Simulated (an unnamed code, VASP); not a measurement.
IrRuC6N6 in VASP and in the unnamed code

```
Ru Ir C N
1.0
     0.00000    5.17059    5.17059
     5.17059    0.00000    5.17059
     5.17059    5.17059    0.00000
Ru Ir C N
1 1 6 6
Direct
  0.50000 0.50000 0.50000
  0.00000 0.00000 0.00000
  0.80569 0.19431 0.19431
  0.19431 0.80569 0.19431
  0.19431 0.19431 0.80569
  0.19431 0.80569 0.80569
  0.80569 0.19431 0.80569
  0.80569 0.80569 0.19431
  0.69304 0.30696 0.30696
  0.30696 0.69304 0.30696
  0.30696 0.30696 0.69304
  0.30696 0.69304 0.69304
  0.69304 0.30696 0.69304
  0.69304 0.69304 0.30696
```

Alike in both runs: functional PBE; k mesh 4 × 4 × 4; occupations gaussian, width 0.1 eV; collinear spin.

The unnamed code relaxed the structure, and its values are those at the end. VASP's run is a single point on that final structure, the one shown.

|  | VASP | unnamed code |
| --- | --- | --- |
| version | VASP 6.6.1 | unnamed code |
| potentials or method | VASP PAW PBE potentials, release 64 (Ru_pv, Ir, C, N) | scalar-relativistic, plane waves, PAW |
| plane-wave cutoff (eV) | 520 | 420 |
| valence electrons in the cell | 77 | 87 |

VASP gave:

* gap on the k mesh at the Fermi level (eV): none
* pressure (GPa): 0.8
* rms of the force components (eV/Å): 0.181
* net moment per atom (μB): 0.07
* size of the moment on the site where the two differ most (μB): 0.64

Problem. What did the unnamed code give for the same quantities?

Solution. gap on the k mesh at the Fermi level (eV): none; pressure (GPa): 0.3; rms of the force components (eV/Å): 0.010; net moment per atom (μB): 0.07; size of the moment on the site where the two differ most (μB): 0.47.

Site moments also hang on the region over which each program counts them. A gap of «none» marks a metal or a gap that the smearing closes. One of these differences is far larger than is usual between the two programs; its cause wasn't traced. VASP's potentials hold 77 valence electrons a cell and the unnamed code's 87, so a difference there can come from the potentials and not from the codes. The unnamed code's warnings: seeded moment not kept.

Spin-orbit coupling is off throughout. Noted on VASP's run: the standard files for N, O and F lose accuracy on very short bonds.

Time and hardware:

- unnamed code: 73 s of wall time on 1 thread of an Intel Xeon Platinum 8375C (Ice Lake), started by `dft run input.yaml --threads 1 --pin off --max-ram 2560MiB --backend cpu --events-out ev --progress --plain --runs-dir out`.

Each time is that of a single run on a shared host, so it is rough. The unnamed code's time covers its whole relaxation, of 4 steps. The unnamed code was a development build.
